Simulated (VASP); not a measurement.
# AlAs in VASP: a series of runs

Runs on AlAs. Level: PBE+D3(BJ). Tasks: single point.

All numbers are computed with VASP 6.6.1; they aren't measurements. Logs are shortened: lines on timing, memory, paths and dates and some standing lists are left out, and cuts for length are marked.

### 1 The cell of the first run

The cell holds a slab with vacuum, 4 atoms: a = 4.038 Å, b = 4.038 Å, c = 18.417 Å, α = 90.00°, β = 90.00°, γ = 120.00°.

### 2 Single point, PBE+D3(BJ)

Contents of INCAR:

```
PREC = Accurate
ENCUT = 400
EDIFF = 1E-6
ISMEAR = 0
SIGMA = 0.05
LREAL = F
LASPH = T
NELM = 120
ALGO = Normal
ISIF = 2
LWAVE = F
LCHARG = F
LDIPOL = T
IDIPOL = 3
DIPOL = 0.5 0.5 0.366
GGA = PE
IVDW = 12
NBANDS = 16
GGA_COMPAT = F
NELMDL = -8
```

Contents of KPOINTS:

```
regular mesh
0
Gamma
  9 9 1
```

Contents of POSCAR:

```
AlAs
1.0
    4.0381638403      0.0000000000      0.0000000000
   -2.0190819202      3.4971524703      0.0000000000
    0.0000000000      0.0000000000     18.4172772682
Al As
2 2
Direct
    0.3333333333      0.6666666667      0.2692384201
    0.6666666667      0.3333333333      0.4879807768
    0.6666666667      0.3333333333      0.2443357905
    0.3333333333      0.6666666667      0.4630781472
```

Potentials or basis: VASP PAW PBE potentials, release 64 (Al, As).

Launch:

```bash
cat potpaw_PBE.64/Al/POTCAR potpaw_PBE.64/As/POTCAR > POTCAR
mpirun -np 1 vasp_std > vasp.out
```

OUTCAR:

```text
PREC = Accurate
   ENCUT = 400
   EDIFF = 1E-6
   ISMEAR = 0
   LREAL = F
   LASPH = T
   NELM = 120
   ISIF = 2
   GGA = PE
   IVDW = 12
   NELMDL = -8
 IVDW          = 12

 ion  position               nearest neighbor table
   1  0.333  0.667  0.269-   3 2.38   3 2.38   3 2.38
   2  0.667  0.333  0.488-   4 2.38   4 2.38   4 2.38
   3  0.667  0.333  0.244-   1 2.38   1 2.38   1 2.38
   4  0.333  0.667  0.463-   2 2.38   2 2.38   2 2.38

  LATTYP: Found a hexagonal cell.
 ALAT       =     4.0381638403
 C/A-ratio  =     4.5608048600

  Lattice vectors:

 A1 = (   4.0381638403,   0.0000000000,   0.0000000000)
 A2 = (  -2.0190819202,   3.4971524703,   0.0000000000)
 A3 = (   0.0000000000,   0.0000000000,  18.4172772682)

Analysis of symmetry for initial positions (statically):
=====================================================================
 Subroutine PRICEL returns:
 Original cell was already a primitive cell.

 Routine SETGRP: Setting up the symmetry group for a
 hexagonal supercell.

 Subroutine GETGRP returns: Found  6 space group operations
 (whereof  6 operations were pure point group operations)
 out of a pool of 24 trial point group operations.

The static configuration has the point symmetry C_3v.

Analysis of symmetry for dynamics (positions and initial velocities):
=====================================================================
 Subroutine PRICEL returns:
 Original cell was already a primitive cell.

 Routine SETGRP: Setting up the symmetry group for a
 hexagonal supercell.

 Subroutine GETGRP returns: Found  6 space group operations
 (whereof  6 operations were pure point group operations)
 out of a pool of 24 trial point group operations.

The dynamic configuration has the point symmetry C_3v.

 Subroutine INISYM returns: Found  6 space group operations
 (whereof  6 operations are pure point group operations),
 and found     1 'primitive' translations

----------------------------------------------------------------------------------------

                                     Primitive cell

  volume of cell :     260.0902

  direct lattice vectors                    reciprocal lattice vectors
     4.038163840  0.000000000  0.000000000     0.247637302  0.142973463  0.000000000
    -2.019081920  3.497152470  0.000000000     0.000000000  0.285946926  0.000000000
     0.000000000  0.000000000 18.417277268     0.000000000  0.000000000  0.054296842

  length of vectors
     4.038163840  4.038163840 18.417277268     0.285946926  0.285946926  0.054296842

  position of ions in fractional coordinates (direct lattice)
     0.333333333  0.666666667  0.269238420
     0.666666667  0.333333333  0.487980777
     0.666666667  0.333333333  0.244335791
     0.333333333  0.666666667  0.463078147

  ion indices of the primitive-cell ions
   primitive index   ion index
                 1           1
                 2           2
                 3           3
                 4           4

----------------------------------------------------------------------------------------

 KPOINTS: regular mesh

Automatic generation of k-mesh.
 Grid dimensions read from file:
 generate k-points for:    9    9    1

 Generating k-lattice:

  Cartesian coordinates                     Fractional coordinates (reciprocal lattice)
     0.027515256  0.015885940  0.000000000     0.111111111  0.000000000  0.000000000
     0.000000000  0.031771881  0.000000000     0.000000000  0.111111111  0.000000000
     0.000000000  0.000000000  0.054296842     0.000000000  0.000000000  1.000000000

  Length of vectors
     0.031771881  0.031771881  0.054296842

  Shift w.r.t. Gamma in fractional coordinates (k-lattice)
     0.000000000  0.000000000  0.000000000

 Subroutine IBZKPT returns following result:
 ===========================================

 Found     12 irreducible k-points:

 Following reciprocal coordinates:
            Coordinates               Weight
  0.000000  0.000000  0.000000      1.000000
  0.111111 -0.000000  0.000000      6.000000
  0.222222 -0.000000  0.000000      6.000000
  0.333333 -0.000000  0.000000      6.000000
  0.444444 -0.000000  0.000000      6.000000
  0.111111  0.111111  0.000000      6.000000
  0.222222  0.111111  0.000000     12.000000
  0.333333  0.111111  0.000000     12.000000
  0.444444  0.111111  0.000000      6.000000
  0.222222  0.222222  0.000000      6.000000
  0.333333  0.222222  0.000000     12.000000
  0.333333  0.333333  0.000000      2.000000
   k-points           NKPTS =     12   k-points in BZ     NKDIM =     12   number of bands    NBANDS=     16
   number of dos      NEDOS =    301   number of ions     NIONS =      4
   total plane-waves  NPLWV =  94080
   dimension x,y,z NGX =    28 NGY =   28 NGZ =  120
   dimension x,y,z NGXF=    56 NGYF=   56 NGZF=  240
   ions per type =               2   2
   NGX,Y,Z   is equivalent  to a cutoff of  11.53, 11.53, 10.83 a.u.
   NGXF,Y,Z  is equivalent  to a cutoff of  23.05, 23.05, 21.66 a.u.
 SYSTEM =  unknown system
   PREC   = accura    normal or accurate (medium, high low for compatibility)
   ISTART =      0    job   : 0-new  1-cont  2-samecut
   ICHARG =      2    charge: 1-file 2-atom 10-const
   ISPIN  =      1    spin polarized calculation?
   LNONCOLLINEAR =      F non collinear calculations
   LSORBIT =      F    spin-orbit coupling
   LASPH  =      T    aspherical Exc in radial PAW
   ENCUT  =  400.0 eV  29.40 Ry    5.42 a.u.   6.59  6.59 30.03*2*pi/ulx,y,z
   NELM   =    120;   NELMIN=  2; NELMDL= -8     # of ELM steps
   EDIFF  = 0.1E-05   stopping-criterion for ELM
   LREAL  =      F    real-space projection
   EDIFFG = 0.1E-04   stopping-criterion for IOM
   NSW    =      0    number of steps for IOM
   IBRION =     -1    ionic relax: 0-MD 1-quasi-New 2-CG
   NFREE  =      0    steps in history (QN), initial steepest desc. (CG)
   ISIF   =      2    stress and relaxation
   ISYM   =      2    0-nonsym 1-usesym 2-fastsym
   POTIM  = 0.5000    time-step for ionic-motion
   TEBEG  =    0.0;   TEEND  =   0.0 temperature during run
   PSTRESS=    0.0 pullay stress
   NELECT =      16.0000    total number of electrons
   NUPDOWN=      -1.0000    fix difference up-down
   EMIN   =  10.00;   EMAX   =-10.00  energy-range for DOS
   EFERMI =   0.00;   METHOD = LEGACY
   ISMEAR =     0;   SIGMA  =   0.05  broadening in eV -4-tet -1-fermi 0-gaus
   EFERMI_NEDOS =   21; number of points for ismear=-14 and -15
   IALGO  =     38    algorithm
   IMIX   =      4    mixing-type and parameters
     AMIX     =   0.40;   BMIX     =  1.00
     AMIX_MAG =   1.60;   BMIX_MAG =  1.00
  volume/ion in A,a.u.               =      65.02       438.79
  Fermi-wavevector in a.u.,A,eV,Ry     =   0.646259  1.221253  5.682489  0.417651
  Thomas-Fermi vector in A             =   1.714184
   LORBIT       =      0    0 simple, 1 ext, 2 COOP (PROOUT), +10 PAW based schemes
   GGA     = PE    functional components
   LHFCALC =     F    Hartree Fock is set to
   AEXX    =    0.0000 exact exchange contribution
   IVDW    =    12    specifies the selected vdW correction
   LEPSILON=     F    determine dielectric tensor
   LRPA    =     F    only Hartree local field effects (RPA)
 non-spin polarized calculation
 Gauss-broadening in eV      SIGMA  =   0.05
  energy-cutoff  :      400.00
  volume of cell :      260.09
 maximum number of plane-waves:      4789
 NGX is ok and might be reduce to    28
   NGX = 13   NGY = 13   NGZ = 61

 number of electron      16.0000000 magnetization

 dipolmoment           0.000000      0.000000     -0.152445 electrons x Angstroem

 Free energy of the ion-electron system (eV)
  ---------------------------------------------------
  ext. energy  EPLUGINS =         0.00000000
  ---------------------------------------------------
  free energy    TOTEN  =       -16.87095493 eV

  energy without entropy =      -16.87095493  energy(sigma->0) =      -16.87095493

 E-fermi :  -1.3922     XC(G=0):  -4.0552

 val. band max:       -1.6665419278   @ k =   0.3333   0.3333   0.0000
 cond. band min:      -0.7141778316   @ k =   0.0000   0.0000   0.0000
 fundamental gap:      0.9523640962
 Fermi energy:        -1.3921997151

 k-point     1 :       0.0000    0.0000    0.0000
  band No.  band energies     occupation
      1     -13.5478      2.00000
      2     -12.3951      2.00000
      3      -5.0659      2.00000
      4      -3.3126      2.00000
      5      -3.1896      2.00000
      6      -3.1896      2.00000
[... 8 lines left out ...]
     15       3.2384      0.00000
     16       3.2697      0.00000

 k-point     2 :       0.1111   -0.0000    0.0000
  band No.  band energies     occupation
      1     -13.4488      2.00000
      2     -12.2960      2.00000
      3      -5.0035      2.00000
      4      -4.1215      2.00000
      5      -3.3616      2.00000
      6      -3.2321      2.00000
[... 8 lines left out ...]
     15       3.1061      0.00000
     16       3.4436      0.00000

 k-point     3 :       0.2222   -0.0000    0.0000
  band No.  band energies     occupation
      1     -13.1713      2.00000
      2     -12.0180      2.00000
      3      -5.6980      2.00000
      4      -4.7736      2.00000
      5      -4.1878      2.00000
      6      -3.7286      2.00000
[... 8 lines left out ...]
     15       3.6454      0.00000
     16       3.9560      0.00000

 k-point     4 :       0.3333   -0.0000    0.0000
  band No.  band energies     occupation
      1     -12.7891      2.00000
      2     -11.6353      2.00000
      3      -6.9057      2.00000
      4      -5.8093      2.00000
      5      -4.0684      2.00000
      6      -3.8999      2.00000
[... 8 lines left out ...]
     15       4.6219      0.00000
     16       4.7735      0.00000

 k-point     5 :       0.4444   -0.0000    0.0000
  band No.  band energies     occupation
      1     -12.4772      2.00000
      2     -11.3234      2.00000
      3      -7.6588      2.00000
      4      -6.5571      2.00000
      5      -4.2608      2.00000
      6      -3.3963      2.00000
[... 8 lines left out ...]
     15       4.8956      0.00000
     16       5.0851      0.00000

 k-point     6 :       0.1111    0.1111    0.0000
  band No.  band energies     occupation
      1     -13.2601      2.00000
      2     -12.1069      2.00000
      3      -5.3228      2.00000
      4      -4.6548      2.00000
      5      -3.9453      2.00000
      6      -3.7461      2.00000
[... 8 lines left out ...]
     15       3.3116      0.00000
     16       3.6533      0.00000

 k-point     7 :       0.2222    0.1111    0.0000
  band No.  band energies     occupation
      1     -12.9257      2.00000
      2     -11.7720      2.00000
      3      -6.4155      2.00000
      4      -5.3392      2.00000
      5      -4.2823      2.00000
      6      -4.0505      2.00000
[... 8 lines left out ...]
     15       3.8056      0.00000
     16       4.1273      0.00000

 k-point     8 :       0.3333    0.1111    0.0000
  band No.  band energies     occupation
      1     -12.5626      2.00000
      2     -11.4086      2.00000
      3      -7.3425      2.00000
      4      -6.2429      2.00000
      5      -4.6518      2.00000
      6      -3.5916      2.00000
[... 8 lines left out ...]
     15       4.5253      0.00000
     16       4.8994      0.00000

 k-point     9 :       0.4444    0.1111    0.0000
  band No.  band energies     occupation
      1     -12.3909      2.00000
      2     -11.2371      2.00000
      3      -7.7127      2.00000
      4      -6.6131      2.00000
      5      -4.7809      2.00000
      6      -3.6576      2.00000
[... 8 lines left out ...]
     15       4.4721      0.00000
     16       5.3534      0.00000

 k-point    10 :       0.2222    0.2222    0.0000
  band No.  band energies     occupation
      1     -12.5981      2.00000
      2     -11.4440      2.00000
      3      -7.0967      2.00000
      4      -6.0027      2.00000
      5      -5.0398      2.00000
      6      -3.9098      2.00000
[... 8 lines left out ...]
     15       3.5643      0.00000
     16       3.9961      0.00000

 k-point    11 :       0.3333    0.2222    0.0000
  band No.  band energies     occupation
      1     -12.3427      2.00000
      2     -11.1887      2.00000
      3      -7.5435      2.00000
      4      -6.4485      2.00000
      5      -5.4902      2.00000
      6      -4.3573      2.00000
[... 8 lines left out ...]
     15       4.3885      0.00000
     16       4.8238      0.00000

 k-point    12 :       0.3333    0.3333    0.0000
  band No.  band energies     occupation
      1     -12.2496      2.00000
      2     -11.0957      2.00000
      3      -7.5680      2.00000
      4      -6.4764      2.00000
      5      -5.8708      2.00000
      6      -4.7334      2.00000
[... 8 lines left out ...]
     15       4.8783      0.00000
     16       4.8798      0.00000

------------------------ aborting loop because EDIFF is reached ----------------------------------------

 vacuum level on the upper side and lower side of the slab       (xc-potential included)        -0.962         0.924

 Edisp (eV)   -0.73463

 E8    (eV) :    -0.3306

  FORCE on cell =-STRESS in cart. coord.  units (eV):
  Direction    XX          YY          ZZ          XY          YZ          ZX
  --------------------------------------------------------------------------------------
  -------------------------------------------------------------------------------------
  Total       0.25525     0.25525    -1.11935    -0.00000     0.00000     0.00000
  in kB       1.57237     1.57237    -6.89528    -0.00000     0.00000     0.00000
  external pressure =       -1.25 kB  Pullay stress =        0.00 kB

 VOLUME and BASIS-vectors are now :
 -----------------------------------------------------------------------------
  energy-cutoff  :      400.00
  volume of cell :      260.09
      direct lattice vectors                 reciprocal lattice vectors
     4.038163840  0.000000000  0.000000000     0.247637302  0.142973463  0.000000000
    -2.019081920  3.497152470  0.000000000     0.000000000  0.285946926  0.000000000
     0.000000000  0.000000000 18.417277268     0.000000000  0.000000000  0.054296842

 POSITION                                       TOTAL-FORCE (eV/Angst)
 -----------------------------------------------------------------------------------
     -0.00000      2.33143      4.95864         0.000000      0.000000      0.290541
      2.01908      1.16572      8.98728        -0.000000     -0.000000     -0.138093
      2.01908      1.16572      4.50000         0.000000     -0.000000      0.001205
     -0.00000      2.33143      8.52864        -0.000000     -0.000000     -0.153653
 -----------------------------------------------------------------------------------
    total drift:                               -0.000000     -0.000000     -0.000147

  FREE ENERGIE OF THE ION-ELECTRON SYSTEM (eV)
  ---------------------------------------------------
  free  energy   TOTEN  =       -17.6055839166 eV

  energy  without entropy=      -17.6055839166  energy(sigma->0) =      -17.60558392

 vacuum level on the upper side and lower side of the slab         2.108         4.078
```

Run time: 73 s. Hardware: 1 thread of Intel Xeon 8481C, shared host; peak memory 0.3 GiB.

What came out:

```yaml
Free_energy: -17.6056 eV
Largest_force: 0.291 eV/Å
Band_gap_on_the_k_mesh: 0.95 eV (least direct gap 1.22 eV)
Dispersion_energy_per_atom: -0.184 eV
```

Forces in eV/Å, atoms in the order of the input:
```
Al   0.000  0.000  0.291
Al   0.000  0.000 -0.138
As   0.000  0.000  0.001
As   0.000  0.000 -0.154
```

### 3 Single point, PBE+D3(BJ)

Contents of INCAR:

```
SYSTEM = AlAs
PREC = Accurate ; ENCUT = 400
EDIFF = 1E-6 ; ISMEAR = 0
SIGMA = 0.05 ; LREAL = .FALSE.
LASPH = .TRUE. ; NELM = 120
ALGO = Normal ; ISIF = 2
LWAVE = .FALSE. ; LCHARG = .FALSE.
LDIPOL = .TRUE. ; IDIPOL = 3
DIPOL = 0.5 0.5 0.366 ; GGA = PE
IVDW = 12 ; NBANDS = 16
GGA_COMPAT = .FALSE. ; NELMDL = -8
```

Contents of KPOINTS:

```
Automatic mesh
0
G
  9 9 1
  0 0 0
```

POSCAR is that of step 2.

Potentials or basis: VASP PAW PBE potentials, release 64 (Al, As).

Launch:

```bash
cat potpaw_PBE.64/Al/POTCAR potpaw_PBE.64/As/POTCAR > POTCAR
mpirun -np 1 vasp_std > vasp.out
```

OUTCAR:

```text
SYSTEM = AlAs
   PREC = Accurate
   ENCUT = 400
   EDIFF = 1E-6
   ISMEAR = 0
   LREAL = .FALSE.
   LASPH = .TRUE.
   NELM = 120
   ISIF = 2
   GGA = PE
   IVDW = 12
   NELMDL = -8
 IVDW          = 12

 ion  position               nearest neighbor table
   1  0.333  0.667  0.269-   3 2.38   3 2.38   3 2.38
   2  0.667  0.333  0.488-   4 2.38   4 2.38   4 2.38
   3  0.667  0.333  0.244-   1 2.38   1 2.38   1 2.38
   4  0.333  0.667  0.463-   2 2.38   2 2.38   2 2.38

  LATTYP: Found a hexagonal cell.
 ALAT       =     4.0381638403
 C/A-ratio  =     4.5608048600

  Lattice vectors:

 A1 = (   4.0381638403,   0.0000000000,   0.0000000000)
 A2 = (  -2.0190819202,   3.4971524703,   0.0000000000)
 A3 = (   0.0000000000,   0.0000000000,  18.4172772682)

Analysis of symmetry for initial positions (statically):
=====================================================================
 Subroutine PRICEL returns:
 Original cell was already a primitive cell.

 Routine SETGRP: Setting up the symmetry group for a
 hexagonal supercell.

 Subroutine GETGRP returns: Found  6 space group operations
[... 166 lines left out ...]
 k-point     1 :       0.0000    0.0000    0.0000
  band No.  band energies     occupation
      1     -13.5478      2.00000
      2     -12.3951      2.00000
      3      -5.0659      2.00000
      4      -3.3126      2.00000
      5      -3.1896      2.00000
      6      -3.1896      2.00000
[... 205 lines left out ...]
      3      -7.5680      2.00000
      4      -6.4764      2.00000
      5      -5.8708      2.00000
      6      -4.7334      2.00000
[... 8 lines left out ...]
     15       4.8783      0.00000
     16       4.8798      0.00000

------------------------ aborting loop because EDIFF is reached ----------------------------------------

 vacuum level on the upper side and lower side of the slab       (xc-potential included)        -0.962         0.924

 Edisp (eV)   -0.73463

 E8    (eV) :    -0.3306

  FORCE on cell =-STRESS in cart. coord.  units (eV):
  Direction    XX          YY          ZZ          XY          YZ          ZX
  --------------------------------------------------------------------------------------
  -------------------------------------------------------------------------------------
  Total       0.25525     0.25525    -1.11935    -0.00000     0.00000     0.00000
  in kB       1.57237     1.57237    -6.89528    -0.00000     0.00000     0.00000
  external pressure =       -1.25 kB  Pullay stress =        0.00 kB

 VOLUME and BASIS-vectors are now :
 -----------------------------------------------------------------------------
  energy-cutoff  :      400.00
  volume of cell :      260.09
      direct lattice vectors                 reciprocal lattice vectors
     4.038163840  0.000000000  0.000000000     0.247637302  0.142973463  0.000000000
    -2.019081920  3.497152470  0.000000000     0.000000000  0.285946926  0.000000000
     0.000000000  0.000000000 18.417277268     0.000000000  0.000000000  0.054296842

 POSITION                                       TOTAL-FORCE (eV/Angst)
 -----------------------------------------------------------------------------------
     -0.00000      2.33143      4.95864         0.000000      0.000000      0.290541
      2.01908      1.16572      8.98728        -0.000000     -0.000000     -0.138093
      2.01908      1.16572      4.50000         0.000000     -0.000000      0.001205
     -0.00000      2.33143      8.52864        -0.000000     -0.000000     -0.153653
 -----------------------------------------------------------------------------------
    total drift:                               -0.000000     -0.000000     -0.000147

  FREE ENERGIE OF THE ION-ELECTRON SYSTEM (eV)
  ---------------------------------------------------
  free  energy   TOTEN  =       -17.6055839166 eV

  energy  without entropy=      -17.6055839166  energy(sigma->0) =      -17.60558392

 vacuum level on the upper side and lower side of the slab         2.108         4.078
```

stdout:

```text
POSCAR found type information on POSCAR AlAs
 POSCAR found :  2 types and       4 ions
 scaLAPACK will be used
 LDA part: xc-table for (Slater+PW92), standard interpolation
 POSCAR, INCAR and KPOINTS ok, starting setup
 FFT: planning ... GRIDC
 FFT: planning ... GRID_SOFT
 FFT: planning ... GRID
 WAVECAR not read
 entering main loop
```

Wall time 66 s (1 thread of Intel Xeon (Emerald Rapids), shared host); peak memory 0.3 GiB.

What came out:

```yaml
Free_energy: -17.6056 eV
Largest_force: 0.291 eV/Å
Band_gap_on_the_k_mesh: 0.95 eV (least direct gap 1.22 eV)
Dispersion_energy_per_atom: -0.184 eV
```

Forces in eV/Å, atoms in the order of the input:
```
Al   0.000  0.000  0.291
Al   0.000  0.000 -0.138
As   0.000  0.000  0.001
As   0.000  0.000 -0.154
```
